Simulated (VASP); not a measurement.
Here is a VASP 6.6.1 calculation.

File INCAR:

```
PREC     = Accurate       # precision mode
ENCUT    = 600            # plane-wave cutoff, eV
EDIFF    = 1E-6           # SCF threshold, eV
ISMEAR   = 0              # smearing method
SIGMA    = 0.1            # smearing width, eV
LREAL    = F              # projectors in reciprocal space
LASPH    = T              # aspherical terms in the spheres
NELM     = 80             # most SCF steps
ALGO     = Normal         # electronic algorithm
ISIF     = 3              # what is computed and relaxed
LWAVE    = F              # write WAVECAR
LCHARG   = F              # write CHGCAR
GGA      = PE             # functional
IBRION   = 2              # ionic algorithm
NSW      = 90             # ionic steps
EDIFFG   = -0.04          # ionic threshold
```

KPOINTS

```
regular mesh
0
Gamma
  4 4 4
```

POSCAR

```
Ti3Sb4
1.0
    5.5808253000      0.0000000000      0.0000000000
    0.0000000000      5.5808253000      0.0000000000
    0.0000000000      0.0000000000      5.5808253000
Ti Sb
3 4
Direct
    0.0000000000      0.5000000000      0.5000000000
    0.5000000000      0.0000000000      0.5000000000
    0.5000000000      0.5000000000      0.0000000000
    0.5000000000      0.0000000000      0.0000000000
    0.0000000000      0.5000000000      0.0000000000
    0.0000000000      0.0000000000      0.5000000000
    0.5000000000      0.5000000000      0.5000000000
```

Potentials or basis: VASP PAW PBE potentials, release 64 (Ti_sv, Sb).

The run is started by

```console
$ cat potpaw_PBE.64/Ti_sv/POTCAR potpaw_PBE.64/Sb/POTCAR > POTCAR
$ mpirun -np 1 vasp_std > vasp.out
```

Predict the relaxed cell.

a = 5.539 Å, b = 5.539 Å, c = 5.539 Å, α = 90.00°, β = 90.00°, γ = 90.00°.

Predict the space group after relaxing (to 0.1 Å).

Pm-3m (No. 221).

Estimate the relaxed volume.

24.28 Å³/atom.

Estimate the band gap on the k mesh.

zero (bands 28 and 29 overlap by 0.99 eV).

Final structure:
```yaml
crystal:
  lattice:
    - [5.53900, 0.00000, 0.00000]
    - [0.00000, 5.53900, 0.00000]
    - [0.00000, 0.00000, 5.53900]
  atoms:
    - { symbol: Ti, position: [0.00000, 0.50000, 0.50000] }
    - { symbol: Ti, position: [0.50000, 0.00000, 0.50000] }
    - { symbol: Ti, position: [0.50000, 0.50000, 0.00000] }
    - { symbol: Sb, position: [0.50000, 0.00000, 0.00000] }
    - { symbol: Sb, position: [0.00000, 0.50000, 0.00000] }
    - { symbol: Sb, position: [0.00000, 0.00000, 0.50000] }
    - { symbol: Sb, position: [0.50000, 0.50000, 0.50000] }
```

Caveat: spin-orbit coupling is left out, which moves the levels of the heavy elements.

The PBE cell relaxation behind this (7 atoms in its input) took 3.9 min of wall time on one MPI rank of Intel Xeon 8481C. The host was shared with other jobs, which can slow a run.
